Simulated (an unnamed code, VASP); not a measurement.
# Two plane-wave programs on CdHgS2

The input POSCAR:

```
CdHgS2
1.0
    4.1808544803      0.0000000000      0.0000000000
    0.0000000000      4.1808544803      0.0000000000
    0.0000000000      0.0000000000      5.8842973342
Cd S Hg
1 2 1
Direct
    0.0000000000      0.0000000000      0.0000000000
    0.0000000000      0.5000000000      0.2465594816
    0.5000000000      0.0000000000      0.7534405184
    0.5000000000      0.5000000000      0.5000000000
```

The input INCAR.step1:

```
SYSTEM = CdHgS2
ALGO = Normal ; EDIFF = 1E-5
ENCUT = 400 ; GGA = PE
GGA_COMPAT = .FALSE. ; ISIF = 2
ISMEAR = 0 ; LASPH = .TRUE.
LREAL = .FALSE. ; LWAVE = .TRUE.
NBANDS = 26 ; NELM = 120
PREC = Accurate ; SIGMA = 0.01
```

The input INCAR.step2:

```
SYSTEM = CdHgS2
ALGO = Normal ; EDIFF = 1E-6
ENCUT = 400 ; GGA = PE
GGA_COMPAT = .FALSE. ; HFSCREEN = 0.2079
ISIF = 2 ; ISMEAR = 0
ISTART = 1 ; LASPH = .TRUE.
LCHARG = .TRUE. ; LELF = .TRUE.
LHFCALC = .TRUE. ; LREAL = .FALSE.
LVHAR = .TRUE. ; LWAVE = .FALSE.
NBANDS = 26 ; NELM = 120
PREC = Accurate ; PRECFOCK = Normal
SIGMA = 0.01
```

Contents of KPOINTS:

```
k-points
0
G
  4 4 4
  0 0 0
```

Input for the unnamed code:

```yaml
crystal:
  lattice:
    - [4.1808544803, 0.0, 0.0]
    - [0.0, 4.1808544803, 0.0]
    - [0.0, 0.0, 5.8842973342]
  atoms:
    - { symbol: Cd, position: [0.0, 0.0, 0.0] }
    - { symbol: S, position: [0.0, 0.5, 0.2465594816] }
    - { symbol: Hg, position: [0.5, 0.5, 0.5] }
    - { symbol: S, position: [0.5, 0.0, 0.7534405184] }
kpoints:
  mp_grid: { grid: [4, 4, 4] }
  band_path:
    path:
      - [0.0, 0.0, 0.0]
      - [0.0, 0.5, 0.0]
      - [0.5, 0.5, 0.0]
      - [0.0, 0.0, 0.5]
      - [0.0, 0.5, 0.5]
      - [0.5, 0.5, 0.5]
    npoints: 1
hamiltonian:
  xc: hse06
scf:
  occupations: { method: fixed }
  n_extra_bands: 5
output:
  forces: true
  stress: true
  eigenvalues: true
  write_density: true
  write_potential: true
  elf: true
  volumetric_format: npy
```

Alike in both runs: task single point; functional HSE06; k mesh 4 × 4 × 4; no spin polarisation.

```csv
,VASP,unnamed code
version,VASP 6.6.1,unnamed code
potentials or method,"VASP PAW PBE potentials, release 64 (Cd, S, Hg)","plane waves, PAW"
plane-wave cutoff (eV),400,420
occupations,"gaussian, width 0.01 eV",fixed
valence electrons in the cell,36,52
```

```tsv
	VASP	unnamed code	unnamed code less VASP
gap on the k mesh at the Fermi level (eV)	1.21	1.20	-0.002
pressure (GPa)	0.1	0.1	-0.03
rms of the force components (eV/Å)	0.024	0.023	-0.0012
```

VASP's potentials hold 36 valence electrons a cell and the unnamed code's 52, so a difference there can come from the potentials and not from the codes. The unnamed code's warnings: stress exchange threshold loose, stress scf threshold loose.

Spin-orbit coupling is off throughout.

Cost of the runs:

- unnamed code: 119 s of wall time on 2 threads of an Intel Xeon Platinum 8259CL (Skylake/Cascade Lake), started by `dft run input.yaml --threads 2 --pin off --max-ram 2211MiB --backend cpu --events-out ev --progress --plain --runs-dir out`.

Each run was timed once on a shared host, so it is rough. A time includes anything else that the run computed. The unnamed code was a development build.
